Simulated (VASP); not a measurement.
Here is a VASP 6.6.1 calculation.

The input INCAR:

```
SYSTEM = Cs
ALGO     = Normal         ! electronic algorithm
EDIFF    = 1E-7           ! SCF threshold, eV
ENCUT    = 520            ! plane-wave cutoff, eV
GGA      = PE             ! functional
ISIF     = 2              ! what is computed and relaxed
ISMEAR   = -1             ! smearing method
LASPH    = .TRUE.         ! aspherical terms in the spheres
LCHARG   = .FALSE.        ! write CHGCAR
LREAL    = .FALSE.        ! projectors in reciprocal space
LWAVE    = .FALSE.        ! write WAVECAR
NBANDS   = 16             ! bands
NELM     = 100            ! most SCF steps
PREC     = Accurate       ! precision mode
SIGMA    = 0.05           ! smearing width, eV
```

File KPOINTS:

```
k-points
0
G
  11 11 11
  0 0 0
```

POSCAR

```
Cs
1.0
    0.0000000000      5.6952488109      5.6952488109
    5.6952488109      0.0000000000      5.6952488109
    5.6952488109      5.6952488109      0.0000000000
Cs
2
Direct
    0.0000000000      0.0000000000      0.0000000000
    0.2500000000      0.2500000000      0.2500000000
```

Potentials or basis: VASP PAW PBE potentials, release 64 (Cs_sv).

Run with:

```sh
$ cat potpaw_PBE.64/Cs_sv/POTCAR > POTCAR
$ mpirun -np 1 vasp_std > vasp.out
```

Q: What does it give for the pressure?

A: 0.0 GPa.

Time and hardware: the PBE single point behind this (2 atoms in its input) took 3.9 min of wall time on one MPI rank of Intel Xeon Platinum 8488C (Sapphire Rapids). The host was shared, so the time is rough.
